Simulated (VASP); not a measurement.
# BP in VASP: notebook, part 2 of 3

VASP 6.6.1. Earlier steps stand in the parts before.

## (3) Single point, HSE06

Contents of POSCAR:

```
BP
1.0
    0.0000000000      2.2690000000      2.2690000000
    2.2690000000      0.0000000000      2.2690000000
    2.2690000000      2.2690000000      0.0000000000
P B
1 1
Direct
    0.7500000000      0.7500000000      0.7500000000
    0.0000000000      0.0000000000      0.0000000000
```

Contents of INCAR.step1:

```
PREC = Accurate
ENCUT = 520
EDIFF = 1E-5
ISMEAR = -1
SIGMA = 0.05
LREAL = False
LASPH = True
NELM = 80
ALGO = Normal
ISIF = 2
LWAVE = True
LCHARG = False
NBANDS = 11
GGA = PE
```

Contents of INCAR.step2:

```
PREC = Accurate
ENCUT = 520
EDIFF = 1E-7
ISMEAR = -1
SIGMA = 0.05
LREAL = False
LASPH = True
NELM = 80
ALGO = Normal
ISIF = 2
LWAVE = False
LCHARG = False
GGA = PE
LHFCALC = True
HFSCREEN = 0.2079
PRECFOCK = Normal
NBANDS = 11
ISTART = 1
```

Contents of KPOINTS:

```
Automatic mesh
0
Gamma
  6 6 6
```

Potentials or basis: VASP PAW PBE potentials, release 64 (P, B).

On the command line:

```
$ cat potpaw_PBE.64/P/POTCAR potpaw_PBE.64/B/POTCAR > POTCAR
$ cp INCAR.step1 INCAR
$ mpirun -np 1 vasp_std > vasp.out
$ cp INCAR.step2 INCAR
$ mpirun -np 1 vasp_std > vasp.out
```

OUTCAR:

```text
PREC = Accurate
   ENCUT = 520
   EDIFF = 1E-7
   ISMEAR = -1
   LREAL = False
   LASPH = True
   NELM = 80
   ISIF = 2
   GGA = PE
   LHFCALC = True
   HFSCREEN = 0.2079
   PRECFOCK = Normal
   ISTART = 1

 ion  position               nearest neighbor table
   1  0.750  0.750  0.750-   2 1.97   2 1.97   2 1.97   2 1.97
   2  0.000  0.000  0.000-   1 1.97   1 1.97   1 1.97   1 1.97

  LATTYP: Found a face centered cubic cell.
 ALAT       =     4.5380000000

  Lattice vectors:

 A1 = (   0.0000000000,   2.2690000000,   2.2690000000)
 A2 = (   2.2690000000,   0.0000000000,   2.2690000000)
 A3 = (   2.2690000000,   2.2690000000,   0.0000000000)

Analysis of symmetry for initial positions (statically):
=====================================================================
 Subroutine PRICEL returns:
 Original cell was already a primitive cell.

 Routine SETGRP: Setting up the symmetry group for a
 face centered cubic supercell.

 Subroutine GETGRP returns: Found 24 space group operations
 (whereof 24 operations were pure point group operations)
 out of a pool of 48 trial point group operations.

The static configuration has the point symmetry T_d .

Analysis of symmetry for dynamics (positions and initial velocities):
=====================================================================
 Subroutine PRICEL returns:
 Original cell was already a primitive cell.

 Routine SETGRP: Setting up the symmetry group for a
 face centered cubic supercell.

 Subroutine GETGRP returns: Found 24 space group operations
 (whereof 24 operations were pure point group operations)
 out of a pool of 48 trial point group operations.

The dynamic configuration has the point symmetry T_d .

 Subroutine INISYM returns: Found 24 space group operations
 (whereof 24 operations are pure point group operations),
 and found     1 'primitive' translations

----------------------------------------------------------------------------------------

                                     Primitive cell

  volume of cell :      23.3633

  direct lattice vectors                    reciprocal lattice vectors
     0.000000000  2.269000000  2.269000000    -0.220361393  0.220361393  0.220361393
     2.269000000  0.000000000  2.269000000     0.220361393 -0.220361393  0.220361393
     2.269000000  2.269000000  0.000000000     0.220361393  0.220361393 -0.220361393

  length of vectors
     3.208850573  3.208850573  3.208850573     0.381677128  0.381677128  0.381677128

  position of ions in fractional coordinates (direct lattice)
     0.750000000  0.750000000  0.750000000
     0.000000000  0.000000000  0.000000000

  ion indices of the primitive-cell ions
   primitive index   ion index
                 1           1
                 2           2

----------------------------------------------------------------------------------------

[... 41 lines left out ...]
 -0.333333  0.500000  0.166667     12.000000
   k-points           NKPTS =     16   k-points in BZ     NKDIM =    216   number of bands    NBANDS=     11
   number of dos      NEDOS =    301   number of ions     NIONS =      2
   total plane-waves  NPLWV =  13824
   dimension x,y,z NGX =    24 NGY =   24 NGZ =   24
   dimension x,y,z NGXF=    48 NGYF=   48 NGZF=   48
   ions per type =               1   1
   NGX,Y,Z   is equivalent  to a cutoff of  12.43, 12.43, 12.43 a.u.
   NGXF,Y,Z  is equivalent  to a cutoff of  24.87, 24.87, 24.87 a.u.
 SYSTEM =  unknown system
   PREC   = accura    normal or accurate (medium, high low for compatibility)
   ISTART =      1    job   : 0-new  1-cont  2-samecut
   ICHARG =      0    charge: 1-file 2-atom 10-const
   ISPIN  =      1    spin polarized calculation?
   LNONCOLLINEAR =      F non collinear calculations
   LSORBIT =      F    spin-orbit coupling
   LASPH  =      T    aspherical Exc in radial PAW
   ENCUT  =  520.0 eV  38.22 Ry    6.18 a.u.   5.97  5.97  5.97*2*pi/ulx,y,z
   NELM   =     80;   NELMIN=  2; NELMDL=  0     # of ELM steps
   EDIFF  = 0.1E-06   stopping-criterion for ELM
   LREAL  =      F    real-space projection
   EDIFFG = 0.1E-05   stopping-criterion for IOM
   NSW    =      0    number of steps for IOM
   IBRION =     -1    ionic relax: 0-MD 1-quasi-New 2-CG
   NFREE  =      0    steps in history (QN), initial steepest desc. (CG)
   ISIF   =      2    stress and relaxation
   ISYM   =      3    0-nonsym 1-usesym 2-fastsym
   POTIM  = 0.5000    time-step for ionic-motion
   TEBEG  =    0.0;   TEEND  =   0.0 temperature during run
   PSTRESS=    0.0 pullay stress
   NELECT =       8.0000    total number of electrons
   NUPDOWN=      -1.0000    fix difference up-down
   EMIN   =  10.00;   EMAX   =-10.00  energy-range for DOS
   EFERMI =   0.00;   METHOD = LEGACY
   ISMEAR =    -1;   SIGMA  =   0.05  broadening in eV -4-tet -1-fermi 0-gaus
   EFERMI_NEDOS =   21; number of points for ismear=-14 and -15
   IALGO  =     38    algorithm
   IMIX   =      1    mixing-type and parameters
     AMIX     =   0.40;   BMIX     =  1.00
     AMIX_MAG =   1.60;   BMIX_MAG =  1.00
  volume/ion in A,a.u.               =      11.68        78.83
  Fermi-wavevector in a.u.,A,eV,Ry     =   1.145320  2.164342 17.847562  1.311759
  Thomas-Fermi vector in A             =   2.282009
   LORBIT       =      0    0 simple, 1 ext, 2 COOP (PROOUT), +10 PAW based schemes
   GGA     = PE    functional components
   LHFCALC =     T    Hartree Fock is set to
   PRECFOCK=normal    Normal, Fast or Accurate (Low or Medium for compatibility)
   ENCUT4O =  -1.0   cutoff for four orbital integrals eV
   NKREDX  =     1    reduce k-point grid by
   NKREDY  =     1    reduce k-point grid by
   NKREDZ  =     1    reduce k-point grid by
   AEXX    =    0.2500 exact exchange contribution
   HFSCREEN=    0.2079 screening length (either q_TF or 0.3 A-1)
   HFSCREENC=   0.2079 screening length for correlation (either q_TF or 0.3 A-1)
   ENCUTFOCK=  -1.0 apply spherical cutoff to Coloumb kernel
   IVDW    =     0    specifies the selected vdW correction
   LEPSILON=     F    determine dielectric tensor
   LRPA    =     F    only Hartree local field effects (RPA)
 non-spin polarized calculation
  energy-cutoff  :      520.00
  volume of cell :       23.36
 maximum number of plane-waves:       636
  NGX = 18; NGY = 18; NGZ = 18

 number of electron       8.0000000 magnetization

 Free energy of the ion-electron system (eV)
  ---------------------------------------------------
  ext. energy  EPLUGINS =         0.00000000
  ---------------------------------------------------
  free energy    TOTEN  =       -14.82395177 eV

  energy without entropy =      -14.82395177  energy(sigma->0) =      -14.82395177

 E-fermi :   7.9841     XC(G=0):  -9.0070

 val. band max:        7.0075528803   @ k =   0.0000   0.0000   0.0000
 cond. band min:       9.0683603104   @ k =   0.5000   0.5000   0.0000
 fundamental gap:      2.0608074301
 Fermi energy:         7.9840575034

 k-point     1 :       0.0000    0.0000    0.0000
  band No.  band energies     occupation
      1     -10.0850      2.00000
      2       7.0076      2.00000
      3       7.0076      2.00000
      4       7.0076      2.00000
      5      11.3432      0.00000
      6      11.3432      0.00000
      7      11.3432      0.00000
      8      15.6952      0.00000
      9      19.6059      0.00000
     10      20.4567      0.00000
     11      20.4567      0.00000
[... 197 lines left out ...]
 k-point    16 :      -0.3333    0.5000    0.1667
  band No.  band energies     occupation
      1      -4.4739      2.00000
      2      -2.1779      2.00000
      3       1.2212      2.00000
      4       1.3565      2.00000
      5      11.7437      0.00000
      6      12.3895      0.00000
      7      17.5242      0.00000
      8      18.1829      0.00000
      9      21.5661      0.00000
     10      24.8894      0.00000
     11      25.1734      0.00000

------------------------ aborting loop because EDIFF is reached ----------------------------------------

  FORCE on cell =-STRESS in cart. coord.  units (eV):
  Direction    XX          YY          ZZ          XY          YZ          ZX
  --------------------------------------------------------------------------------------
  -------------------------------------------------------------------------------------
  Total       -0.2970539     -0.2970539     -0.2970539      0.0000000      0.0000000      0.0000000
  in kB      -20.3709981    -20.3709981    -20.3709981      0.0000000      0.0000000      0.0000000
  external PRESSURE =     -20.3709981 kB  Pullay stress =       0.0000000 kB

 VOLUME and BASIS-vectors are now :
 -----------------------------------------------------------------------------
  energy-cutoff  :      520.00
  volume of cell :       23.36
      direct lattice vectors                 reciprocal lattice vectors
     0.000000000  2.269000000  2.269000000    -0.220361393  0.220361393  0.220361393
     2.269000000  0.000000000  2.269000000     0.220361393 -0.220361393  0.220361393
     2.269000000  2.269000000  0.000000000     0.220361393  0.220361393 -0.220361393

 POSITION                                       TOTAL-FORCE (eV/Angst)
 -----------------------------------------------------------------------------------
      3.40350      3.40350      3.40350         0.000000      0.000000      0.000000
      0.00000      0.00000      0.00000        -0.000000     -0.000000     -0.000000
 -----------------------------------------------------------------------------------
    total drift:                               -0.000000     -0.000000     -0.000000

  FREE ENERGIE OF THE ION-ELECTRON SYSTEM (eV)
  ---------------------------------------------------
  free  energy   TOTEN  =       -14.8239517694 eV

  energy  without entropy=      -14.8239517693  energy(sigma->0) =      -14.82395177
```

It took 5.2 min on 1 thread of AMD EPYC 7R13 (Zen 3), shared host; peak memory 0.21 GiB.

Results:

| Property | Result |
| --- | --- |
| Free energy | -14.8240 eV |
| Pressure | -2.0 GPa |
| Band gap on the k mesh | 2.06 eV (least direct gap 4.34 eV) |

Caveat: the PAW data sets were made with another functional, which shifts forces and pressure a little.

## (4) Relaxation of the atoms, PBE

Contents of INCAR:

```
SYSTEM = BP
PREC     = Accurate       ! precision mode
ENCUT    = 520            ! plane-wave cutoff, eV
EDIFF    = 1E-6           ! SCF threshold, eV
ISMEAR   = -1             ! smearing method
SIGMA    = 0.05           ! smearing width, eV
LREAL    = .FALSE.        ! projectors in reciprocal space
LASPH    = .TRUE.         ! aspherical terms in the spheres
NELM     = 80             ! most SCF steps
ALGO     = Normal         ! electronic algorithm
ISIF     = 2              ! what is computed and relaxed
LWAVE    = .FALSE.        ! write WAVECAR
LCHARG   = .FALSE.        ! write CHGCAR
GGA      = PE             ! functional
IBRION   = 2              ! ionic algorithm
NSW      = 60             ! ionic steps
EDIFFG   = -0.01          ! ionic threshold
```

Contents of KPOINTS:

```
Automatic mesh
0
G
  10 10 10
  0 0 0
```

POSCAR is that of step 3.

On the command line:

```
$ cat potpaw_PBE.64/P/POTCAR potpaw_PBE.64/B/POTCAR > POTCAR
$ mpirun -np 1 vasp_std > vasp.out
```

Wall time 11 s (1 thread of Intel Xeon 8259CL, shared host); peak memory 0.13 GiB.

The run converged. Its results:

| Property | Result |
| --- | --- |
| Free energy | -12.9305 eV |
| Pressure after relaxing | 0.9 GPa |
| Band gap on the k mesh | 1.24 eV (least direct gap 3.40 eV) |

Final structure:
```xyz
2
Lattice="0.0000 2.2690 2.2690 2.2690 0.0000 2.2690 2.2690 2.2690 0.0000" Properties=species:S:1:pos:R:3 pbc="T T T"
P     3.4035    3.4035    3.4035
B     0.0000    0.0000    0.0000
```

Levels at points of the mesh, in eV from the valence-band top:
| k point | band 1 | band 2 | band 3 | band 4 | band 5 | band 6 | band 7 | band 8 |
| --- | --- | --- | --- | --- | --- | --- | --- | --- |
| (0.00, 0.00, 0.00) | -15.46 | 0.00 | 0.00 | 0.00 | 3.40 | 3.40 | 3.40 | 7.37 |
| (0.50, 0.00, 0.00) | -12.14 | -9.03 | -1.76 | -1.76 | 3.78 | 4.71 | 4.71 | 10.13 |
| (0.50, 0.50, 0.00) | -10.61 | -8.58 | -4.11 | -4.11 | 1.33 | 1.66 | 12.12 | 12.12 |

Caveat: the relaxation stopped at its first step, so nothing moved.

## (5) Single point, PBE0 (last atom moved by 0.05 Å along z, cell strained by +1.5% along z)

Contents of POSCAR:

```
BP
1.0
    0.0000000000      2.2690000000      2.3030350000
    2.2690000000      0.0000000000      2.3030350000
    2.2690000000      2.2690000000      0.0000000000
P B
1 1
Direct
    0.7500000000      0.7500000000      0.7500000000
    0.0110180700      0.0110180700     -0.0110180700
```

Contents of INCAR.step1:

```
SYSTEM = BP
  ISMEAR = 0
  SIGMA = 0.03
  LWAVE = .TRUE.
  LCHARG = .FALSE.
  ISIF = 2
  PREC = Accurate
  LASPH = .TRUE.
  LREAL = .FALSE.
  ALGO = Normal
  EDIFF = 1E-5
  NELM = 120
  GGA_COMPAT = .FALSE.
  ENCUT = 420
  EFERMI = MIDGAP
  GGA = PE
  KPAR = 4
  NBANDS = 14
```

Contents of INCAR.step2:

```
SYSTEM = BP
  GGA = PE
  LHFCALC = .TRUE.
  AEXX = 0.25
  ISMEAR = 0
  SIGMA = 0.03
  LWAVE = .FALSE.
  LCHARG = .FALSE.
  ISIF = 2
  PREC = Accurate
  LASPH = .TRUE.
  LREAL = .FALSE.
  ALGO = Normal
  EDIFF = 1E-6
  NELM = 120
  GGA_COMPAT = .FALSE.
  ENCUT = 420
  EFERMI = MIDGAP
  PRECFOCK = Normal
  ISTART = 1
  KPAR = 4
  NBANDS = 14
```

Contents of KPOINTS:

```
Automatic mesh
0
Gamma
  6 6 6
  0 0 0
```

On the command line:

```
$ cat potpaw_PBE.64/P/POTCAR potpaw_PBE.64/B/POTCAR > POTCAR
$ cp INCAR.step1 INCAR
$ mpirun -np 4 vasp_std > vasp.out
$ cp INCAR.step2 INCAR
$ mpirun -np 4 vasp_std > vasp.out
```

Run time: 3.7 min. Hardware: 4 MPI ranks of Intel Xeon Platinum 8488C (Sapphire Rapids), shared host; peak memory 0.14 GiB.

The run converged. Its results:

| Quantity | Value |
| --- | --- |
| Free energy | -15.7363 eV |
| Pressure | -4.4 GPa |
| Largest force | 1.013 eV/Å |
| Band gap on the k mesh | 2.25 eV (least direct gap 4.21 eV) |

Forces in eV/Å, atoms in the order of the input:
```
P    0.000  0.000  1.013
B    0.000  0.000 -1.013
```

Stress tensor (GPa, compression positive):
```
-2.83 -2.28  0.00
-2.28 -2.83  0.00
 0.00  0.00 -7.39
```

Levels at points of the mesh, in eV from the valence-band top:
| k point | band 2 | band 3 | band 4 | band 5 | band 6 | band 7 |
| --- | --- | --- | --- | --- | --- | --- |
| (0.00, 0.00, 0.00) | -0.89 | -0.59 | 0.00 | 4.21 | 4.57 | 4.79 |
| (0.50, 0.00, 0.00) | -10.58 | -2.71 | -2.06 | 4.87 | 5.81 | 6.22 |
| (0.00, 0.00, 0.50) | -10.33 | -2.61 | -2.34 | 4.76 | 5.60 | 6.24 |
| (0.50, 0.50, 0.00) | -10.14 | -5.04 | -4.76 | 2.38 | 2.84 | 13.92 |
| (0.50, 0.00, 0.50) | -10.02 | -5.06 | -5.03 | 2.25 | 2.56 | 13.79 |

Caveat: the cell differs from its parent crystal (last atom moved by 0.05 Å along z, cell strained by +1.5% along z); the cell stands under tension; the PAW data sets were made with another functional, which shifts forces and pressure a little. A k mesh can miss the band edges.

(Part 2 of 3 ends here.)
